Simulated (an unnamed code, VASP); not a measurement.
**Two plane-wave programs on CsCl**

INCAR

```
SYSTEM = CsCl
PREC = Accurate
ENCUT = 500
EDIFF = 1E-6
ISMEAR = 0
SIGMA = 0.02
LREAL = .FALSE.
LASPH = .TRUE.
NELM = 120
ALGO = Normal
ISIF = 2
LWAVE = .FALSE.
LCHARG = .FALSE.
GGA = PS
NBANDS = 15
GGA_COMPAT = .FALSE.
```

KPOINTS

```
Automatic mesh
0
G
  6 6 6
  0 0 0
```

File POSCAR:

```
CsCl
1.0
    4.2589765400      0.0000000000      0.0000000000
    0.0000000000      4.2589765400      0.0000000000
    0.0000000000      0.0000000000      4.2589765400
Cs Cl
1 1
Direct
    0.0000000000      0.0000000000      0.0000000000
    0.5000000000      0.5000000000      0.5000000000
```

Input for the unnamed code:

```yaml
crystal:
  lattice:
    - [4.25897654, 0.0, 0.0]
    - [0.0, 4.25897654, 0.0]
    - [0.0, 0.0, 4.25897654]
  atoms:
    - { symbol: Cs, position: [0.0, 0.0, 0.0] }
    - { symbol: Cl, position: [0.5, 0.5, 0.5] }
basis:
  ecutwfc: 420
kpoints:
  mp_grid: { grid: [6, 6, 6] }
hamiltonian:
  xc: pbesol
scf:
  occupations: { method: gaussian, width: 0.02 }
output:
  forces: true
  stress: true
  eigenvalues: true
  populations: true
```

Alike in both runs: task single point; functional PBEsol; k mesh 6 × 6 × 6; occupations gaussian, width 0.02 eV; no spin polarisation.

|  | VASP | unnamed code |
| --- | --- | --- |
| version | VASP 6.6.1 | unnamed code |
| potentials or method | VASP PAW PBE potentials, release 64 (Cs_sv, Cl), cutoff 500 eV | scalar-relativistic, plane waves, PAW |
| valence electrons in the cell | 16 | 16 |

|  | VASP | unnamed code | unnamed code less VASP |
| --- | --- | --- | --- |
| gap on the k mesh at the Fermi level (eV) | 4.65 | 4.66 | +0.009 |
| least direct gap on the mesh (eV) | 4.65 | 4.66 | +0.009 |
| pressure (GPa) | -1.8 | -1.8 | 0.00 |

VASP's potentials were made for PBE, not for PBEsol.

Spin-orbit coupling is off throughout.
